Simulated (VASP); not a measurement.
# Ba2TeAs (P3m1) in VASP: a series of runs

The runs below take Ba2TeAs through single point, relaxation of cell and atoms, with PBE.

Program: VASP 6.6.1. These are calculated values, not measurements. Logs are shortened: lines on timing, memory, paths and dates and some standing lists are left out, and cuts for length are marked.

## (1) The cell of the first run

The structure is trigonal, space group P3m1 (No. 156). The conventional cell has a = 5.177 Å, b = 5.177 Å, c = 8.429 Å, α = 90.00°, β = 90.00°, γ = 120.00°. Ba (site symmetry 3m) has 1 As at 3.07 Å and 3 Te at 3.29 Å within 4.0 Å. Within 4.0 Å of Ba (site symmetry 3m) lie 3 As at 3.07 Å and 1 Te at 3.29 Å. Te (site symmetry 3m) has 4 Ba at 3.29 Å within 4.3 Å. As (site symmetry 3m) has 4 Ba at 3.07 Å within 4.0 Å.

## (2) Single point, PBE

INCAR reads:

```
SYSTEM = Ba2TeAs
  PREC = Accurate
  ENCUT = 520
  EDIFF = 1E-6
  ISMEAR = 0
  SIGMA = 0.1
  LREAL = .FALSE.
  LASPH = .TRUE.
  NELM = 80
  ALGO = Normal
  ISIF = 2
  LWAVE = .FALSE.
  LCHARG = .FALSE.
  GGA = PE
  NBANDS = 24
```

KPOINTS reads:

```
regular mesh
0
G
  6 6 2
  0 0 0
```

POSCAR reads:

```
Ba2TeAs
1.0
    5.1766423300      0.0000000000      0.0000000000
   -2.5883211700      4.4831037700      0.0000000000
    0.0000000000      0.0000000000      8.4291144200
Ba Te As
2 1 1
Direct
    0.0000000000      0.0000000000      0.3637072900
    0.3333333300      0.6666666700      0.9189998200
    0.3333333300      0.6666666700      0.5281501900
    0.0000000000      0.0000000000      0.0000000000
```

Potentials or basis: VASP PAW PBE potentials, release 64 (Ba_sv, Te, As).

Launch:

```console
$ cat potpaw_PBE.64/Ba_sv/POTCAR potpaw_PBE.64/Te/POTCAR potpaw_PBE.64/As/POTCAR > POTCAR
$ mpirun -np 1 vasp_std > vasp.out
```

OUTCAR:

```text
SYSTEM = Ba2TeAs
   PREC = Accurate
   ENCUT = 520
   EDIFF = 1E-6
   ISMEAR = 0
   LREAL = .FALSE.
   LASPH = .TRUE.
   NELM = 80
   ISIF = 2
   GGA = PE

 ion  position               nearest neighbor table
   1  0.000  0.000  0.364-   4 3.07   3 3.29   3 3.29   3 3.29
   2  0.333  0.667  0.919-   4 3.07   4 3.07   4 3.07   3 3.29
   3  0.333  0.667  0.528-   1 3.29   2 3.29   1 3.29   1 3.29
   4  0.000  0.000  0.000-   1 3.07   2 3.07   2 3.07   2 3.07

  LATTYP: Found a hexagonal cell.
 ALAT       =     5.1766423300
 C/A-ratio  =     1.6282976267

  Lattice vectors:

 A1 = (   5.1766423300,   0.0000000000,   0.0000000000)
 A2 = (  -2.5883211700,   4.4831037700,   0.0000000000)
 A3 = (   0.0000000000,   0.0000000000,   8.4291144200)

Analysis of symmetry for initial positions (statically):
=====================================================================
 Subroutine PRICEL returns:
 Original cell was already a primitive cell.

 Routine SETGRP: Setting up the symmetry group for a
 hexagonal supercell.

 Subroutine GETGRP returns: Found  6 space group operations
 (whereof  6 operations were pure point group operations)
 out of a pool of 24 trial point group operations.

The static configuration has the point symmetry C_3v.

Analysis of symmetry for dynamics (positions and initial velocities):
=====================================================================
 Subroutine PRICEL returns:
 Original cell was already a primitive cell.

 Routine SETGRP: Setting up the symmetry group for a
 hexagonal supercell.

 Subroutine GETGRP returns: Found  6 space group operations
 (whereof  6 operations were pure point group operations)
 out of a pool of 24 trial point group operations.

The dynamic configuration has the point symmetry C_3v.

 Subroutine INISYM returns: Found  6 space group operations
 (whereof  6 operations are pure point group operations),
 and found     1 'primitive' translations

----------------------------------------------------------------------------------------

                                     Primitive cell

  volume of cell :     195.6180

  direct lattice vectors                    reciprocal lattice vectors
     5.176642330  0.000000000  0.000000000     0.193175409  0.111529875  0.000000000
    -2.588321170  4.483103770  0.000000000     0.000000000  0.223059749  0.000000000
     0.000000000  0.000000000  8.429114420     0.000000000  0.000000000  0.118636425

  length of vectors
     5.176642330  5.176642338  8.429114420     0.223059749  0.223059749  0.118636425

  position of ions in fractional coordinates (direct lattice)
     0.000000000  0.000000000  0.363707290
     0.333333330  0.666666670  0.918999820
     0.333333330  0.666666670  0.528150190
     0.000000000  0.000000000  0.000000000

  ion indices of the primitive-cell ions
   primitive index   ion index
                 1           1
                 2           2
                 3           3
                 4           4

----------------------------------------------------------------------------------------

 KPOINTS: regular mesh

Automatic generation of k-mesh.
 Grid dimensions read from file:
 generate k-points for:    6    6    2

 Generating k-lattice:

  Cartesian coordinates                     Fractional coordinates (reciprocal lattice)
     0.032195902  0.018588312  0.000000000     0.166666667  0.000000000  0.000000000
     0.000000000  0.037176625  0.000000000     0.000000000  0.166666667  0.000000000
     0.000000000  0.000000000  0.059318212     0.000000000  0.000000000  0.500000000

  Length of vectors
     0.037176625  0.037176625  0.059318212

  Shift w.r.t. Gamma in fractional coordinates (k-lattice)
     0.000000000  0.000000000  0.000000000

 Subroutine IBZKPT returns following result:
 ===========================================

 Found     14 irreducible k-points:

 Following reciprocal coordinates:
            Coordinates               Weight
  0.000000  0.000000  0.000000      1.000000
  0.166667 -0.000000  0.000000      6.000000
  0.333333  0.000000  0.000000      6.000000
  0.500000  0.000000  0.000000      3.000000
  0.166667  0.166667  0.000000      6.000000
  0.333333  0.166667  0.000000     12.000000
  0.333333  0.333333  0.000000      2.000000
  0.000000  0.000000  0.500000      1.000000
  0.166667 -0.000000  0.500000      6.000000
  0.333333  0.000000  0.500000      6.000000
  0.500000  0.000000  0.500000      3.000000
  0.166667  0.166667  0.500000      6.000000
  0.333333  0.166667  0.500000     12.000000
  0.333333  0.333333  0.500000      2.000000
   k-points           NKPTS =     14   k-points in BZ     NKDIM =     14   number of bands    NBANDS=     24
   number of dos      NEDOS =    301   number of ions     NIONS =      4
   total plane-waves  NPLWV = 102400
   dimension x,y,z NGX =    40 NGY =   40 NGZ =   64
   dimension x,y,z NGXF=    80 NGYF=   80 NGZF=  128
   ions per type =               2   1   1
   NGX,Y,Z   is equivalent  to a cutoff of  12.85, 12.85, 12.62 a.u.
   NGXF,Y,Z  is equivalent  to a cutoff of  25.69, 25.69, 25.25 a.u.
 SYSTEM =  Ba2TeAs
   PREC   = accura    normal or accurate (medium, high low for compatibility)
   ISTART =      0    job   : 0-new  1-cont  2-samecut
   ICHARG =      2    charge: 1-file 2-atom 10-const
   ISPIN  =      1    spin polarized calculation?
   LNONCOLLINEAR =      F non collinear calculations
   LSORBIT =      F    spin-orbit coupling
   LASPH  =      T    aspherical Exc in radial PAW
   ENCUT  =  520.0 eV  38.22 Ry    6.18 a.u.   9.63  9.63 15.67*2*pi/ulx,y,z
   NELM   =     80;   NELMIN=  2; NELMDL= -5     # of ELM steps
   EDIFF  = 0.1E-05   stopping-criterion for ELM
   LREAL  =      F    real-space projection
   EDIFFG = 0.1E-04   stopping-criterion for IOM
   NSW    =      0    number of steps for IOM
   IBRION =     -1    ionic relax: 0-MD 1-quasi-New 2-CG
   NFREE  =      0    steps in history (QN), initial steepest desc. (CG)
   ISIF   =      2    stress and relaxation
   ISYM   =      2    0-nonsym 1-usesym 2-fastsym
   POTIM  = 0.5000    time-step for ionic-motion
   TEBEG  =    0.0;   TEEND  =   0.0 temperature during run
   PSTRESS=    0.0 pullay stress
   NELECT =      31.0000    total number of electrons
   NUPDOWN=      -1.0000    fix difference up-down
   EMIN   =  10.00;   EMAX   =-10.00  energy-range for DOS
   EFERMI =   0.00;   METHOD = LEGACY
   ISMEAR =     0;   SIGMA  =   0.10  broadening in eV -4-tet -1-fermi 0-gaus
   EFERMI_NEDOS =   21; number of points for ismear=-14 and -15
   IALGO  =     38    algorithm
   IMIX   =      4    mixing-type and parameters
     AMIX     =   0.40;   BMIX     =  1.00
     AMIX_MAG =   1.60;   BMIX_MAG =  1.00
  volume/ion in A,a.u.               =      48.90       330.02
  Fermi-wavevector in a.u.,A,eV,Ry     =   0.885916  1.674138 10.678488  0.784847
  Thomas-Fermi vector in A             =   2.007013
   LORBIT       =      0    0 simple, 1 ext, 2 COOP (PROOUT), +10 PAW based schemes
   GGA     = PE    functional components
   LHFCALC =     F    Hartree Fock is set to
   AEXX    =    0.0000 exact exchange contribution
   IVDW    =     0    specifies the selected vdW correction
   LEPSILON=     F    determine dielectric tensor
   LRPA    =     F    only Hartree local field effects (RPA)
 non-spin polarized calculation
 Gauss-broadening in eV      SIGMA  =   0.10
  energy-cutoff  :      520.00
  volume of cell :      195.62
 maximum number of plane-waves:      5324
 NGX is ok and might be reduce to    40
   NGX = 19   NGY = 19   NGZ = 31

 number of electron      31.0000001 magnetization

 Free energy of the ion-electron system (eV)
  ---------------------------------------------------
  ext. energy  EPLUGINS =         0.00000000
  ---------------------------------------------------
  free energy    TOTEN  =       -15.12697916 eV

  energy without entropy =      -15.08704592  energy(sigma->0) =      -15.10701254

 E-fermi :   0.6987     XC(G=0):  -7.3080

 val. band max:        0.6739013417   @ k =   0.3333   0.0000   0.0000
 cond. band min:       0.7133674016   @ k =   0.5000   0.0000   0.5000
 fundamental gap:      0.0394660599
 Fermi energy:         0.6986705290

 k-point     1 :       0.0000    0.0000    0.0000
  band No.  band energies     occupation
      1     -26.2497      2.00000
      2     -26.0800      2.00000
      3     -11.7789      2.00000
      4     -11.5023      2.00000
      5     -11.5023      2.00000
      6     -11.3641      2.00000
[... 16 lines left out ...]
     23       5.3858      0.00000
     24       6.0990      0.00000

 k-point     2 :       0.1667   -0.0000    0.0000
  band No.  band energies     occupation
      1     -26.2482      2.00000
      2     -26.0783      2.00000
      3     -11.7788      2.00000
      4     -11.5549      2.00000
      5     -11.5112      2.00000
      6     -11.4149      2.00000
[... 16 lines left out ...]
     23       5.9865      0.00000
     24       6.1929      0.00000

 k-point     3 :       0.3333    0.0000    0.0000
  band No.  band energies     occupation
      1     -26.2451      2.00000
      2     -26.0749      2.00000
      3     -11.8007      2.00000
      4     -11.6733      2.00000
      5     -11.5290      2.00000
      6     -11.4956      2.00000
[... 16 lines left out ...]
     23       5.7207      0.00000
     24       6.0472      0.00000
[... 244 lines left out ...]
 k-point    13 :       0.3333    0.1667    0.5000
  band No.  band energies     occupation
      1     -26.2436      2.00000
      2     -26.0732      2.00000
      3     -11.8134      2.00000
      4     -11.7696      2.00000
      5     -11.5546      2.00000
      6     -11.4572      2.00000
[... 16 lines left out ...]
     23       5.5784      0.00000
     24       6.2511      0.00000

 k-point    14 :       0.3333    0.3333    0.5000
  band No.  band energies     occupation
      1     -26.2429      2.00000
      2     -26.0723      2.00000
      3     -11.8222      2.00000
      4     -11.7834      2.00000
      5     -11.5805      2.00000
      6     -11.4489      2.00000
[... 16 lines left out ...]
     23       5.8687      0.00000
     24       6.0284      0.00000

------------------------ aborting loop because EDIFF is reached ----------------------------------------

  FORCE on cell =-STRESS in cart. coord.  units (eV):
  Direction    XX          YY          ZZ          XY          YZ          ZX
  --------------------------------------------------------------------------------------
  -------------------------------------------------------------------------------------
  Total        3.5284219      3.5284219      3.2900227     -0.0000000      0.0000000     -0.0000000
  in kB       28.8989587     28.8989587     26.9463891     -0.0000000      0.0000000     -0.0000000
  external PRESSURE =      28.2481022 kB  Pullay stress =       0.0000000 kB

 VOLUME and BASIS-vectors are now :
 -----------------------------------------------------------------------------
  energy-cutoff  :      520.00
  volume of cell :      195.62
      direct lattice vectors                 reciprocal lattice vectors
     5.176642330  0.000000000  0.000000000     0.193175409  0.111529875  0.000000000
    -2.588321170  4.483103770  0.000000000     0.000000000  0.223059749  0.000000000
     0.000000000  0.000000000  8.429114420     0.000000000  0.000000000  0.118636425

 POSITION                                       TOTAL-FORCE (eV/Angst)
 -----------------------------------------------------------------------------------
      0.00000      0.00000      3.06573         0.000000      0.000000      0.483463
     -0.00000      2.98874      7.74635        -0.000000     -0.000000     -0.198633
     -0.00000      2.98874      4.45184        -0.000000      0.000000     -0.162733
      0.00000      0.00000      0.00000         0.000000      0.000000     -0.122097
 -----------------------------------------------------------------------------------
    total drift:                                0.000024     -0.000014      0.000729

  FREE ENERGIE OF THE ION-ELECTRON SYSTEM (eV)
  ---------------------------------------------------
  free  energy   TOTEN  =       -15.1269791584 eV

  energy  without entropy=      -15.0870459246  energy(sigma->0) =      -15.10701254
```

Run time: 84 s. Hardware: 1 thread of Intel Xeon Platinum 8259CL at 2.50GHz (Skylake/Cascade Lake), shared host; peak memory 0.34 GiB.

Results:

```
Free energy            : -15.1270 eV
Pressure               : 2.8 GPa
Largest force          : 0.483 eV/Å
Band gap on the k mesh : zero (an odd number of electrons rules out a gap without spin polarisation)
```

Forces in eV/Å, atoms in the order of the input:
```
Ba   0.000  0.000  0.483
Ba   0.000  0.000 -0.199
Te   0.000  0.000 -0.163
As   0.000  0.000 -0.122
```

Levels at points of the mesh, in eV from the Fermi level:
```tsv
k point	band 13	band 14	band 15	band 16	band 17	band 18	band 19	band 20
(0.00, 0.00, 0.00)	-0.76	-0.46	-0.46	-0.34	2.20	3.33	3.33	4.02
(0.50, 0.00, 0.00)	-0.64	-0.59	-0.10	0.14	2.63	2.83	3.67	4.07
(0.00, 0.00, 0.50)	-0.71	-0.54	-0.53	-0.53	3.15	3.79	3.79	3.79
(0.50, 0.00, 0.50)	-0.59	-0.54	0.01	0.07	2.99	3.20	3.95	4.12
```

Caveat: the k points lie up to 0.37 Å⁻¹ apart, too coarse for converged energies and pressures of a metal; spin-orbit coupling is left out, which moves the levels of the heavy elements.

## (3) Relaxation of cell and atoms, PBE

INCAR reads:

```
SYSTEM = Ba2TeAs
PREC = Accurate
ENCUT = 600
EDIFF = 1E-6
ISMEAR = 0
SIGMA = 0.1
LREAL = .FALSE.
LASPH = .TRUE.
NELM = 60
ALGO = Normal
ISIF = 3
LWAVE = .FALSE.
LCHARG = .FALSE.
GGA = PE
IBRION = 2
NSW = 90
EDIFFG = -0.04
```

KPOINTS is that of step 2.

POSCAR is that of step 2.

Potentials or basis: VASP PAW PBE potentials, release 64 (Ba_sv, Te, As).

Launch:

```console
$ cat potpaw_PBE.64/Ba_sv/POTCAR potpaw_PBE.64/Te/POTCAR potpaw_PBE.64/As/POTCAR > POTCAR
$ mpirun -np 1 vasp_std > vasp.out
```

It took 32 min on 1 thread of Intel Xeon Platinum 8259CL at 2.50GHz (Skylake/Cascade Lake), shared host; peak memory 0.42 GiB.

Results (log left out):

```yaml
Free_energy: -15.9678 eV
Relaxed_volume: 50.88 Å³/atom
Relaxed_cell: a = 5.860 Å, b = 5.860 Å, c = 6.843 Å, α = 90.00°, β = 90.00°, γ = 120.00°
Space_group_after_relaxing_to_0.1_Å: P-6m2 (No. 187)
Pressure_after_relaxing: 0.0 GPa
Largest_force_after_relaxing: 0.027 eV/Å
Band_gap_on_the_k_mesh: zero (an odd number of electrons rules out a gap without spin polarisation)
```

Forces in eV/Å, atoms in the order of the input:
```
Ba   0.000  0.000  0.016
Ba   0.000  0.000  0.016
Te   0.000  0.000 -0.027
As   0.000  0.000 -0.005
```

Final structure:
```
Ba Te As
1.0
     5.86041    0.00000    0.00000
    -2.93020    5.07526    0.00000
     0.00000    0.00000    6.84316
Ba Te As
2 1 1
Direct
  0.00000 0.00000 0.45167
  0.33333 0.66667 0.95281
  0.33333 0.66667 0.45381
  0.00000 0.00000 0.95257
```

Levels at points of the mesh, in eV from the Fermi level:
| k point | band 13 | band 14 | band 15 | band 16 | band 17 | band 18 |
| --- | --- | --- | --- | --- | --- | --- |
| (0.00, 0.00, 0.00) | -0.92 | -0.39 | -0.39 | 0.35 | 2.17 | 2.67 |
| (0.50, 0.00, 0.00) | -0.90 | -0.55 | -0.08 | 0.11 | 2.22 | 2.67 |
| (0.00, 0.00, 0.50) | -1.42 | -0.93 | -0.52 | -0.52 | 3.04 | 3.05 |
| (0.50, 0.00, 0.50) | -1.03 | -0.74 | -0.53 | -0.13 | 2.94 | 3.19 |

Caveat: the k points lie up to 0.46 Å⁻¹ apart in the final cell, too coarse for converged energies and pressures of a metal; a cell axis changed by over 15 % at a fixed basis, so the end point is rough; spin-orbit coupling is left out, which moves the levels of the heavy elements.
